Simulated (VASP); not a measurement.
# Ta2B2O (R-3m) in VASP: single point with PBE

Aim: the single point of Ta2B2O with PBE.

All numbers are computed with VASP 6.6.1; they aren't measurements. Logs are shortened: lines on timing, memory, paths and dates and some standing lists are left out, and cuts for length are marked.

### 1 The cell of the first run

It takes space group R-3m (No. 166, trigonal). The conventional cell has a = 3.103 Å, b = 3.103 Å, c = 18.526 Å, α = 90.00°, β = 90.00°, γ = 120.00°. Within 3.2 Å of Ta (site symmetry 3m) lie 6 B at 2.31 to 2.36 Å and 3 O at 2.39 Å and 7 Ta at 3.00 to 3.10 Å. Within 2.4 Å of B (site symmetry 3m) lie 3 B at 1.79 Å and 6 Ta at 2.31 to 2.36 Å. O (site symmetry -3m) has 6 Ta at 2.39 Å and 2 B at 3.05 Å and 6 O at 3.10 Å within 3.2 Å.

The cell was generated, and may not be a known phase.

### 2 Single point, PBE

INCAR

```
PREC = Accurate ; ENCUT = 600
EDIFF = 1E-6 ; ISMEAR = 0
SIGMA = 0.1 ; LREAL = F
LASPH = T ; NELM = 120
ALGO = Normal ; ISIF = 2
LWAVE = F ; LCHARG = F
GGA = PE ; NBANDS = 25
GGA_COMPAT = F
```

KPOINTS

```
regular mesh
0
Gamma
  6 6 6
```

POSCAR

```
Ta2B2O
1.0
    1.5516846776      0.8958655663      6.1753345518
   -1.5516846776      0.8958655663      6.1753345518
    0.0000000000     -1.7917311326      6.1753345518
Ta B O
2 2 1
Direct
    0.4190279176      0.4190279176      0.4190279176
    0.5809720824      0.5809720824      0.5809720824
    0.1644566206      0.1644566206      0.1644566206
    0.8355433794      0.8355433794      0.8355433794
    0.0000000000      0.0000000000      0.0000000000
```

Potentials or basis: VASP PAW PBE potentials, release 64 (Ta_pv, B, O).

Started as:

```
cat potpaw_PBE.64/Ta_pv/POTCAR potpaw_PBE.64/B/POTCAR potpaw_PBE.64/O/POTCAR > POTCAR
mpirun -np 1 vasp_std > vasp.out
```

OUTCAR:

```text
PREC = Accurate
   ENCUT = 600
   EDIFF = 1E-6
   ISMEAR = 0
   LREAL = F
   LASPH = T
   NELM = 120
   ISIF = 2
   GGA = PE

 ion  position               nearest neighbor table
   1  0.419  0.419  0.419-   3 2.31   3 2.31   3 2.31   4 2.36   4 2.36   4 2.36   5 2.39   5 2.39
                             5 2.39   2 3.00
   2  0.581  0.581  0.581-   4 2.31   4 2.31   4 2.31   3 2.36   3 2.36   3 2.36   5 2.39   5 2.39
                             5 2.39   1 3.00
   3  0.164  0.164  0.164-   4 1.79   4 1.79   4 1.79   1 2.31   1 2.31   1 2.31   2 2.36   2 2.36
                             2 2.36
   4  0.836  0.836  0.836-   3 1.79   3 1.79   3 1.79   2 2.31   2 2.31   2 2.31   1 2.36   1 2.36
                             1 2.36
   5  0.000  0.000  0.000-   2 2.39   1 2.39   2 2.39   2 2.39   1 2.39   1 2.39

  LATTYP: Found a trigonal (rhomboedric) cell.
 ALAT       =     6.4300122300
 COS(alpha) =     0.8835301970

  Lattice vectors:

 A1 = (   1.5516846776,   0.8958655663,   6.1753345518)
 A2 = (  -1.5516846776,   0.8958655663,   6.1753345518)
 A3 = (   0.0000000000,  -1.7917311326,   6.1753345518)

Analysis of symmetry for initial positions (statically):
=====================================================================
 Subroutine PRICEL returns:
 Original cell was already a primitive cell.

 Routine SETGRP: Setting up the symmetry group for a
 trigonal (rhombohedral) supercell.

 Subroutine GETGRP returns: Found 12 space group operations
 (whereof 12 operations were pure point group operations)
 out of a pool of 12 trial point group operations.

The static configuration has the point symmetry D_3d.

Analysis of symmetry for dynamics (positions and initial velocities):
=====================================================================
 Subroutine PRICEL returns:
 Original cell was already a primitive cell.

 Routine SETGRP: Setting up the symmetry group for a
 trigonal (rhombohedral) supercell.

 Subroutine GETGRP returns: Found 12 space group operations
 (whereof 12 operations were pure point group operations)
 out of a pool of 12 trial point group operations.

The dynamic configuration has the point symmetry D_3d.

 Subroutine INISYM returns: Found 12 space group operations
 (whereof 12 operations are pure point group operations),
[... 100 lines left out ...]
   ENCUT  =  600.0 eV  44.10 Ry    6.64 a.u.  12.84 12.84 12.84*2*pi/ulx,y,z
   NELM   =    120;   NELMIN=  2; NELMDL= -5     # of ELM steps
   EDIFF  = 0.1E-05   stopping-criterion for ELM
   LREAL  =      F    real-space projection
   EDIFFG = 0.1E-04   stopping-criterion for IOM
   NSW    =      0    number of steps for IOM
   IBRION =     -1    ionic relax: 0-MD 1-quasi-New 2-CG
   NFREE  =      0    steps in history (QN), initial steepest desc. (CG)
   ISIF   =      2    stress and relaxation
   ISYM   =      2    0-nonsym 1-usesym 2-fastsym
   POTIM  = 0.5000    time-step for ionic-motion
   TEBEG  =    0.0;   TEEND  =   0.0 temperature during run
   PSTRESS=    0.0 pullay stress
   NELECT =      34.0000    total number of electrons
   NUPDOWN=      -1.0000    fix difference up-down
   EMIN   =  10.00;   EMAX   =-10.00  energy-range for DOS
   EFERMI =   0.00;   METHOD = LEGACY
   ISMEAR =     0;   SIGMA  =   0.10  broadening in eV -4-tet -1-fermi 0-gaus
   EFERMI_NEDOS =   21; number of points for ismear=-14 and -15
   IALGO  =     38    algorithm
   IMIX   =      4    mixing-type and parameters
     AMIX     =   0.40;   BMIX     =  1.00
     AMIX_MAG =   1.60;   BMIX_MAG =  1.00
  volume/ion in A,a.u.               =      10.30        69.52
  Fermi-wavevector in a.u.,A,eV,Ry     =   1.425438  2.693688 27.645332  2.031875
  Thomas-Fermi vector in A             =   2.545823
   LORBIT       =      0    0 simple, 1 ext, 2 COOP (PROOUT), +10 PAW based schemes
   GGA     = PE    functional components
   LHFCALC =     F    Hartree Fock is set to
   AEXX    =    0.0000 exact exchange contribution
   IVDW    =     0    specifies the selected vdW correction
   LEPSILON=     F    determine dielectric tensor
   LRPA    =     F    only Hartree local field effects (RPA)
 non-spin polarized calculation
 Gauss-broadening in eV      SIGMA  =   0.10
  energy-cutoff  :      600.00
  volume of cell :       51.51
 maximum number of plane-waves:      1741
 NGX is ok and might be reduce to    54

 number of electron      33.9999999 magnetization

 Free energy of the ion-electron system (eV)
  ---------------------------------------------------
  ext. energy  EPLUGINS =         0.00000000
  ---------------------------------------------------
  free energy    TOTEN  =       -46.69718744 eV

  energy without entropy =      -46.68808453  energy(sigma->0) =      -46.69263599

 E-fermi :   8.4238     XC(G=0): -12.8621

 val. band max:        8.3568766306   @ k =   0.5000   0.3333   0.3333
 cond. band min:       8.4354241435   @ k =  -0.3333   0.5000   0.3333
 fundamental gap:      0.0785475129
 Fermi energy:         8.4237973142

 k-point     1 :       0.0000    0.0000    0.0000
  band No.  band energies     occupation
      1     -27.6267      2.00000
      2     -27.1892      2.00000
      3     -26.7803      2.00000
      4     -26.7803      2.00000
      5     -26.7509      2.00000
      6     -26.7509      2.00000
[... 661 lines left out ...]
     24      13.3621      0.00000
     25      14.9562      0.00000

 [... further k-points ...]

------------------------ aborting loop because EDIFF is reached ----------------------------------------

  FORCE on cell =-STRESS in cart. coord.  units (eV):
  Direction    XX          YY          ZZ          XY          YZ          ZX
  --------------------------------------------------------------------------------------
  -------------------------------------------------------------------------------------
  Total        0.6604131      0.6604131      0.0734430      0.0000000     -0.0000000     -0.0000000
  in kB       20.5432054     20.5432054      2.2845607      0.0000000     -0.0000000     -0.0000000
  external PRESSURE =      14.4569905 kB  Pullay stress =       0.0000000 kB

 VOLUME and BASIS-vectors are now :
 -----------------------------------------------------------------------------
  energy-cutoff  :      600.00
  volume of cell :       51.51
      direct lattice vectors                 reciprocal lattice vectors
     1.551684678  0.895865566  6.175334552     0.322230417  0.186039818  0.053978182
    -1.551684678  0.895865566  6.175334552    -0.322230417  0.186039818  0.053978182
     0.000000000 -1.791731133  6.175334552     0.000000000 -0.372079635  0.053978182

 POSITION                                       TOTAL-FORCE (eV/Angst)
 -----------------------------------------------------------------------------------
      0.00000      0.00000      7.76291         0.000000      0.000000     -0.104021
      0.00000      0.00000     10.76309         0.000000     -0.000000      0.104021
      0.00000      0.00000      3.04672         0.000000     -0.000000     -0.056428
      0.00000      0.00000     15.47928         0.000000     -0.000000      0.056428
      0.00000      0.00000      0.00000        -0.000000     -0.000000     -0.000000
 -----------------------------------------------------------------------------------
    total drift:                               -0.000000     -0.000000     -0.000000

  FREE ENERGIE OF THE ION-ELECTRON SYSTEM (eV)
  ---------------------------------------------------
  free  energy   TOTEN  =       -46.6971874438 eV

  energy  without entropy=      -46.6880845315  energy(sigma->0) =      -46.69263599
```

stdout:

```text
POSCAR found type information on POSCAR TaB O
 POSCAR found :  3 types and       5 ions
 scaLAPACK will be used
 LDA part: xc-table for (Slater+PW92), standard interpolation
 POSCAR, INCAR and KPOINTS ok, starting setup
 FFT: planning ... GRIDC
 FFT: planning ... GRID_SOFT
 FFT: planning ... GRID
 WAVECAR not read
 entering main loop
```

Wall time 2.9 min (1 thread of Intel Xeon 8481C, shared host); peak memory 0.42 GiB.

Results:

```yaml
Free_energy: -46.6972 eV
Pressure: 1.4 GPa
Largest_force: 0.104 eV/Å
Band_gap_on_the_k_mesh: zero (bands 17 and 18 overlap by 2.12 eV)
```

Forces on the atoms (eV/Å):
```
Ta   0.000  0.000 -0.104
Ta   0.000  0.000  0.104
B    0.000  0.000 -0.056
B    0.000  0.000  0.056
O    0.000  0.000  0.000
```

Levels at points of the mesh, in eV from the Fermi level:
| k point | band 13 | band 14 | band 15 | band 16 | band 17 | band 18 | band 19 | band 20 | band 21 | band 22 |
| --- | --- | --- | --- | --- | --- | --- | --- | --- | --- | --- |
| (0.00, 0.00, 0.00) | -4.54 | -4.54 | -4.17 | -1.26 | -1.26 | 0.20 | 0.20 | 0.52 | 1.52 | 1.52 |
| (0.50, 0.00, 0.00) | -6.05 | -5.52 | -4.46 | -3.33 | 0.68 | 2.13 | 2.60 | 2.86 | 3.38 | 3.67 |
| (0.50, 0.50, 0.00) | -5.19 | -4.74 | -4.09 | -3.80 | 1.23 | 1.32 | 2.91 | 3.15 | 3.17 | 3.66 |
| (0.50, 0.50, 0.50) | -4.00 | -4.00 | -2.74 | -1.61 | -1.61 | -0.89 | -0.89 | 0.13 | 2.50 | 2.54 |

Caveat: the k points lie up to 0.39 Å⁻¹ apart, too coarse for converged energies and pressures of a metal; spin-orbit coupling is left out, which moves the levels of the heavy elements.

The gap in the log of VASP goes by the Fermi energy; the results here count the filled bands.